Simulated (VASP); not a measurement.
A run of VASP 6.6.1:

Contents of INCAR:

```
SYSTEM = Cr
PREC = Accurate ; ENCUT = 500
EDIFF = 1E-7 ; ISMEAR = 0
SIGMA = 0.1 ; LREAL = .FALSE.
LASPH = .TRUE. ; NELM = 200
ALGO = Normal ; ISIF = 3
LWAVE = .FALSE. ; LCHARG = .FALSE.
ISPIN = 2 ; MAGMOM = -1.83 1.83
LORBIT = 11 ; LMAXMIX = 4
GGA = PE ; IVDW = 12
IBRION = 2 ; NSW = 100
EDIFFG = -0.05 ; GGA_COMPAT = .FALSE.
NELMIN = 4
```

File KPOINTS:

```
Automatic mesh
0
G
  6 6 6
  0 0 0
```

Contents of POSCAR:

```
Cr
1.0
    2.9688993551      0.0000000000      0.0000000000
    0.0000000000      2.9688993551      0.0000000000
    0.0000000000      0.0000000000      2.9688993551
Cr
2
Direct
    0.0000000000      0.0000000000      0.0000000000
    0.5000000000      0.5000000000      0.5000000000
```

Potentials or basis: VASP PAW PBE potentials, release 64 (Cr_pv).

Command:

```sh
$ cat potpaw_PBE.64/Cr_pv/POTCAR > POTCAR
$ mpirun -np 1 vasp_std > vasp.out
```

Hardware: 1 thread of Intel(R) Xeon(R) Processor (Emerald Rapids) (shared host).

Task: Estimate the wall time of this run.

Result: Wall time 56 s on 1 thread of Intel(R) Xeon(R) Processor (Emerald Rapids), on a shared host, peak memory 0.17 GiB. Counts: scf iterations 56, k points 20, ion steps 4.
